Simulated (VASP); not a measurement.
# MoW4 (I4/m) in VASP: single point with PBE

Aim: the single point of MoW4 with PBE.

Everything below comes from runs of VASP 6.6.1. Logs are shortened: lines on timing, memory, paths and dates and some standing lists are left out, and cuts for length are marked.

## (1) The cell of the first run

Symmetry: I4/m, No. 87, tetragonal system. Conventional cell: a = 5.990 Å, b = 5.990 Å, c = 4.578 Å, α = 90.00°, β = 90.00°, γ = 90.00°. Within 3.5 Å of Mo (site symmetry 4/m) lie 12 W at 2.67 to 2.98 Å. Within 3.5 Å of W (site symmetry m) lie 3 Mo at 2.67 to 2.98 Å and 9 W at 2.68 to 2.97 Å.

## (2) Single point, PBE

File INCAR:

```
PREC = Accurate
ENCUT = 500
EDIFF = 1E-6
ISMEAR = 0
SIGMA = 0.1
LREAL = F
LASPH = T
NELM = 120
ALGO = Normal
ISIF = 2
LWAVE = F
LCHARG = F
GGA = PE
NBANDS = 43
GGA_COMPAT = F
```

File KPOINTS:

```
regular mesh
0
Gamma
  12 12 12
```

File POSCAR:

```
MoW4
1.0
   -2.9949596537      2.9949596537      2.2888168746
    2.9949596537     -2.9949596537      2.2888168746
    2.9949596537      2.9949596537     -2.2888168746
Mo W
1 4
Direct
    0.5000000000      0.5000000000      0.0000000000
    0.1016293841      0.6994221230      0.8010515071
    0.6994221230      0.8983706159      0.5977927389
    0.3005778770      0.1016293841      0.4022072611
    0.8983706159      0.3005778770      0.1989484929
```

Potentials or basis: VASP PAW PBE potentials, release 64 (Mo_sv, W_sv).

Started as:

```sh
$ cat potpaw_PBE.64/Mo_sv/POTCAR potpaw_PBE.64/W_sv/POTCAR > POTCAR
$ mpirun -np 1 vasp_std > vasp.out
```

OUTCAR:

```text
PREC = Accurate
   ENCUT = 500
   EDIFF = 1E-6
   ISMEAR = 0
   LREAL = F
   LASPH = T
   NELM = 120
   ISIF = 2
   GGA = PE

 ion  position               nearest neighbor table
   1  0.500  0.500  0.000-   3 2.67   2 2.67   5 2.67   4 2.67   2 2.98   3 2.98   4 2.98   5 2.98
                             4 2.98   2 2.98   5 2.98   3 2.98
   2  0.102  0.699  0.801-   1 2.67   5 2.68   4 2.69   3 2.69   5 2.96   5 2.96   3 2.97   3 2.97
                             4 2.97   4 2.97   1 2.98   1 2.98
   3  0.699  0.898  0.598-   1 2.67   4 2.68   5 2.69   2 2.69   4 2.96   4 2.96   2 2.97   2 2.97
                             5 2.97   5 2.97   1 2.98   1 2.98
   4  0.301  0.102  0.402-   1 2.67   3 2.68   2 2.69   5 2.69   3 2.96   3 2.96   2 2.97   5 2.97
                             5 2.97   2 2.97   1 2.98   1 2.98
   5  0.898  0.301  0.199-   1 2.67   2 2.68   3 2.69   4 2.69   2 2.96   2 2.96   3 2.97   4 2.97
                             4 2.97   3 2.97   1 2.98   1 2.98

  LATTYP: Found a body centered tetragonal cell.
 ALAT       =     5.9899193074
 C/A-ratio  =     0.7642229410

  Lattice vectors:

 A1 = (  -2.9949596537,   2.9949596537,   2.2888168746)
 A2 = (   2.9949596537,  -2.9949596537,   2.2888168746)
 A3 = (   2.9949596537,   2.9949596537,  -2.2888168746)

Analysis of symmetry for initial positions (statically):
=====================================================================
 Subroutine PRICEL returns:
 Original cell was already a primitive cell.

 Routine SETGRP: Setting up the symmetry group for a
 body centered tetragonal supercell.

 Subroutine GETGRP returns: Found  8 space group operations
 (whereof  8 operations were pure point group operations)
 out of a pool of 16 trial point group operations.

The static configuration has the point symmetry C_4h.

Analysis of symmetry for dynamics (positions and initial velocities):
=====================================================================
 Subroutine PRICEL returns:
 Original cell was already a primitive cell.

 Routine SETGRP: Setting up the symmetry group for a
 body centered tetragonal supercell.

 Subroutine GETGRP returns: Found  8 space group operations
 (whereof  8 operations were pure point group operations)
 out of a pool of 16 trial point group operations.

The dynamic configuration has the point symmetry C_4h.

 Subroutine INISYM returns: Found  8 space group operations
 (whereof  8 operations are pure point group operations),
 and found     1 'primitive' translations

----------------------------------------------------------------------------------------

                                     Primitive cell

  volume of cell :      82.1208

  direct lattice vectors                    reciprocal lattice vectors
    -2.994959654  2.994959654  2.288816875     0.000000000  0.166947157  0.218453475
     2.994959654 -2.994959654  2.288816875     0.166947157  0.000000000  0.218453475
     2.994959654  2.994959654 -2.288816875     0.166947157  0.166947157  0.000000000

  length of vectors
     4.814379435  4.814379435  4.814379435     0.274942310  0.274942310  0.236098934

  position of ions in fractional coordinates (direct lattice)
     0.500000000  0.500000000  0.000000000
     0.101629384  0.699422123  0.801051507
     0.699422123  0.898370616  0.597792739
     0.300577877  0.101629384  0.402207261
     0.898370616  0.300577877  0.198948493

  ion indices of the primitive-cell ions
   primitive index   ion index
                 1           1
                 2           2
                 3           3
                 4           4
                 5           5

----------------------------------------------------------------------------------------

 KPOINTS: regular mesh

Automatic generation of k-mesh.
 Grid dimensions read from file:
 generate k-points for:   12   12   12

 Generating k-lattice:

  Cartesian coordinates                     Fractional coordinates (reciprocal lattice)
     0.000000000  0.013912263  0.018204456     0.083333333 -0.000000000  0.000000000
     0.013912263  0.000000000  0.018204456    -0.000000000  0.083333333  0.000000000
     0.013912263  0.013912263  0.000000000     0.000000000  0.000000000  0.083333333

  Length of vectors
     0.022911859  0.022911859  0.019674911

  Shift w.r.t. Gamma in fractional coordinates (k-lattice)
     0.000000000  0.000000000  0.000000000

 Subroutine IBZKPT returns following result:
 ===========================================

 Found    242 irreducible k-points:

 Following reciprocal coordinates:
            Coordinates               Weight
  0.000000  0.000000  0.000000      1.000000
  0.083333  0.000000 -0.000000      8.000000
  0.166667  0.000000  0.000000      8.000000
  0.250000  0.000000 -0.000000      8.000000
  0.333333  0.000000 -0.000000      8.000000
  0.416667  0.000000 -0.000000      8.000000
[... 16 lines left out ...]
 -0.250000  0.083333  0.000000      8.000000
 -0.083333  0.250000 -0.000000      8.000000
 [... further k-points ...]
   k-points           NKPTS =    242   k-points in BZ     NKDIM =    242   number of bands    NBANDS=     43
   number of dos      NEDOS =    301   number of ions     NIONS =      5
   total plane-waves  NPLWV =  46656
   dimension x,y,z NGX =    36 NGY =   36 NGZ =   36
   dimension x,y,z NGXF=    72 NGYF=   72 NGZF=   72
   ions per type =               1   4
   NGX,Y,Z   is equivalent  to a cutoff of  12.43, 12.43, 12.43 a.u.
   NGXF,Y,Z  is equivalent  to a cutoff of  24.86, 24.86, 24.86 a.u.
 SYSTEM =  unknown system
   PREC   = accura    normal or accurate (medium, high low for compatibility)
   ISTART =      0    job   : 0-new  1-cont  2-samecut
   ICHARG =      2    charge: 1-file 2-atom 10-const
   ISPIN  =      1    spin polarized calculation?
   LNONCOLLINEAR =      F non collinear calculations
   LSORBIT =      F    spin-orbit coupling
   LASPH  =      T    aspherical Exc in radial PAW
   ENCUT  =  500.0 eV  36.75 Ry    6.06 a.u.   8.78  8.78  8.78*2*pi/ulx,y,z
   NELM   =    120;   NELMIN=  2; NELMDL= -5     # of ELM steps
   EDIFF  = 0.1E-05   stopping-criterion for ELM
   LREAL  =      F    real-space projection
   EDIFFG = 0.1E-04   stopping-criterion for IOM
   NSW    =      0    number of steps for IOM
   IBRION =     -1    ionic relax: 0-MD 1-quasi-New 2-CG
   NFREE  =      0    steps in history (QN), initial steepest desc. (CG)
   ISIF   =      2    stress and relaxation
   ISYM   =      2    0-nonsym 1-usesym 2-fastsym
   POTIM  = 0.5000    time-step for ionic-motion
   TEBEG  =    0.0;   TEEND  =   0.0 temperature during run
   PSTRESS=    0.0 pullay stress
   NELECT =      70.0000    total number of electrons
   NUPDOWN=      -1.0000    fix difference up-down
   EMIN   =  10.00;   EMAX   =-10.00  energy-range for DOS
   EFERMI =   0.00;   METHOD = LEGACY
   ISMEAR =     0;   SIGMA  =   0.10  broadening in eV -4-tet -1-fermi 0-gaus
   EFERMI_NEDOS =   21; number of points for ismear=-14 and -15
   IALGO  =     38    algorithm
   IMIX   =      4    mixing-type and parameters
     AMIX     =   0.40;   BMIX     =  1.00
     AMIX_MAG =   1.60;   BMIX_MAG =  1.00
  volume/ion in A,a.u.               =      16.42       110.84
  Fermi-wavevector in a.u.,A,eV,Ry     =   1.552232  2.933292 32.782188  2.409423
  Thomas-Fermi vector in A             =   2.656637
   LORBIT       =      0    0 simple, 1 ext, 2 COOP (PROOUT), +10 PAW based schemes
   GGA     = PE    functional components
   LHFCALC =     F    Hartree Fock is set to
   AEXX    =    0.0000 exact exchange contribution
   IVDW    =     0    specifies the selected vdW correction
   LEPSILON=     F    determine dielectric tensor
   LRPA    =     F    only Hartree local field effects (RPA)
 non-spin polarized calculation
 Gauss-broadening in eV      SIGMA  =   0.10
  energy-cutoff  :      500.00
  volume of cell :       82.12
 maximum number of plane-waves:      2108
   NGX = 17   NGY = 17   NGZ = 17

 number of electron      70.0000002 magnetization

 Free energy of the ion-electron system (eV)
  ---------------------------------------------------
  ext. energy  EPLUGINS =         0.00000000
  ---------------------------------------------------
  free energy    TOTEN  =       -60.89583144 eV

  energy without entropy =      -60.87737929  energy(sigma->0) =      -60.88660536

 E-fermi :  11.0689     XC(G=0): -13.3617

 val. band max:       11.0674528882   @ k =  -0.3333   0.5000   0.3333
 cond. band min:      11.0694126367   @ k =  -0.0833   0.0833   0.0000
 fundamental gap:      0.0019597485
 Fermi energy:        11.0688811983

 k-point     1 :       0.0000    0.0000    0.0000
  band No.  band energies     occupation
      1     -63.0507      2.00000
      2     -62.9350      2.00000
      3     -62.9328      2.00000
      4     -62.9328      2.00000
      5     -49.9089      2.00000
      6     -27.6640      2.00000
[... 35 lines left out ...]
     42      14.1639      0.00000
     43      14.1639      0.00000

 k-point     2 :       0.0833    0.0000   -0.0000
  band No.  band energies     occupation
      1     -63.0487      2.00000
      2     -62.9400      2.00000
      3     -62.9335      2.00000
      4     -62.9291      2.00000
      5     -49.9090      2.00000
      6     -27.6683      2.00000
[... 35 lines left out ...]
     42      14.2855      0.00000
     43      14.2972      0.00000

 k-point     3 :       0.1667    0.0000    0.0000
  band No.  band energies     occupation
      1     -63.0429      2.00000
      2     -62.9472      2.00000
      3     -62.9355      2.00000
      4     -62.9258      2.00000
      5     -49.9091      2.00000
      6     -27.6837      2.00000
[... 35 lines left out ...]
     42      14.4287      0.00000
     43      14.5738      0.00000

 k-point     4 :       0.2500    0.0000   -0.0000
  band No.  band energies     occupation
      1     -63.0340      2.00000
      2     -62.9557      2.00000
      3     -62.9383      2.00000
      4     -62.9236      2.00000
      5     -49.9093      2.00000
      6     -27.7097      2.00000
[... 863 lines left out ...]
     42      13.9320      0.00000
     43      14.2482      0.00000

 k-point    23 :      -0.2500    0.0833    0.0000
  band No.  band energies     occupation
      1     -63.0377      2.00000
      2     -62.9527      2.00000
      3     -62.9407      2.00000
      4     -62.9203      2.00000
      5     -49.9092      2.00000
      6     -27.6878      2.00000
[... 35 lines left out ...]
     42      14.4118      0.00000
     43      14.4473      0.00000

 k-point    24 :      -0.0833    0.2500   -0.0000
  band No.  band energies     occupation
      1     -63.0377      2.00000
      2     -62.9546      2.00000
      3     -62.9378      2.00000
      4     -62.9214      2.00000
      5     -49.9092      2.00000
      6     -27.6876      2.00000
[... 35 lines left out ...]
     42      14.2040      0.00000
     43      14.3463      0.00000

 [... further k-points ...]

------------------------ aborting loop because EDIFF is reached ----------------------------------------

  FORCE on cell =-STRESS in cart. coord.  units (eV):
  Direction    XX          YY          ZZ          XY          YZ          ZX
  --------------------------------------------------------------------------------------
  -------------------------------------------------------------------------------------
  Total        0.2993413      0.2993413      0.1599963     -0.0000001      0.0000000     -0.0000000
  in kB        5.8401536      5.8401536      3.1215307     -0.0000022      0.0000000     -0.0000000
  external PRESSURE =       4.9339460 kB  Pullay stress =       0.0000000 kB

 VOLUME and BASIS-vectors are now :
 -----------------------------------------------------------------------------
  energy-cutoff  :      500.00
  volume of cell :       82.12
      direct lattice vectors                 reciprocal lattice vectors
    -2.994959654  2.994959654  2.288816875     0.000000000  0.166947157  0.218453475
     2.994959654 -2.994959654  2.288816875     0.166947157  0.000000000  0.218453475
     2.994959654  2.994959654 -2.288816875     0.166947157  0.166947157  0.000000000

 POSITION                                       TOTAL-FORCE (eV/Angst)
 -----------------------------------------------------------------------------------
      0.00000      0.00000      2.28882         0.000000     -0.000000     -0.000000
      4.18948      0.60875      0.00000        -0.002031      0.001793     -0.000000
      2.38621      1.19452      2.28882        -0.001793     -0.002031     -0.000000
      0.60875      1.80044     -0.00000         0.001793      0.002031     -0.000000
     -1.19452      2.38621      2.28882         0.002031     -0.001793      0.000000
 -----------------------------------------------------------------------------------
    total drift:                                0.000000      0.000000      0.000000

  FREE ENERGIE OF THE ION-ELECTRON SYSTEM (eV)
  ---------------------------------------------------
  free  energy   TOTEN  =       -60.8958314400 eV

  energy  without entropy=      -60.8773792876  energy(sigma->0) =      -60.88660536
```

Run time: 11 min. Hardware: 1 thread of Intel Xeon 8259CL, shared host; peak memory 0.68 GiB.

What came out:

* Free energy: -60.8958 eV
* Pressure: 0.5 GPa
* Band gap on the k mesh: zero (bands 35 and 36 overlap by 1.73 eV)

Forces on the atoms (eV/Å):
```
Mo   0.000  0.000  0.000
W   -0.002  0.002  0.000
W   -0.002 -0.002  0.000
W    0.002  0.002  0.000
W    0.002 -0.002  0.000
```

Stress tensor (GPa, compression positive):
```
0.58 0.00 0.00
0.00 0.58 0.00
0.00 0.00 0.31
```

Caveat: spin-orbit coupling is left out, which moves the levels of the heavy elements.
